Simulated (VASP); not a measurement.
Input of a VASP 6.6.1 run:

The input INCAR:

```
ALGO     = Fast           # electronic algorithm
EDIFF    = 1E-7           # SCF threshold, eV
ENCUT    = 520            # plane-wave cutoff, eV
GGA      = PS             # functional
ISIF     = 2              # what is computed and relaxed
ISMEAR   = -1             # smearing method
ISPIN    = 2              # spin polarisation
LASPH    = T              # aspherical terms in the spheres
LCHARG   = F              # write CHGCAR
LMAXMIX  = 4              # l up to which the mixer works
LORBIT   = 11             # projections on sites
LREAL    = F              # projectors in reciprocal space
LWAVE    = F              # write WAVECAR
MAGMOM   = 3 3 0          # initial moments
NBANDS   = 21             # bands
NELM     = 150            # most SCF steps
PREC     = Accurate       # precision mode
SIGMA    = 0.05           # smearing width, eV
```

The input KPOINTS:

```
k-points
0
Gamma
  14 14 14
```

File POSCAR:

```
Fe2Si
1.0
   -1.3739119644      1.3739119644      4.5398954255
    1.3739119644     -1.3739119644      4.5398954255
    1.3739119644      1.3739119644     -4.5398954255
Fe Si
2 1
Direct
    0.6603680000      0.6603680000      0.0000000000
    0.3396320000      0.3396320000      0.0000000000
    0.0000000000      0.0000000000      0.0000000000
```

Potentials or basis: VASP PAW PBE potentials, release 64 (Fe, Si).

Command:

```bash
$ cat potpaw_PBE.64/Fe/POTCAR potpaw_PBE.64/Si/POTCAR > POTCAR
$ mpirun -np 1 vasp_std > vasp.out
```

(1) Predict the net moment.

(2) Predict the largest force.

(3) Predict the site moments.

(4) What does it give for the pressure?

Answers

(1) 2.56 μB per cell.

(2) 0.059 eV/Å.

(3) Fe +1.34; Si -0.05 μB.

(4) -18.5 GPa.

Caveat: the cell stands under tension; the PAW data sets were made with another functional, which shifts forces and pressure a little.

Time and hardware: the PBEsol single point behind this (3 atoms in its input) took 10 min (wall time) on one MPI rank of AMD EPYC 9R45 (Zen 5). The host was shared with other jobs, which can slow a run.
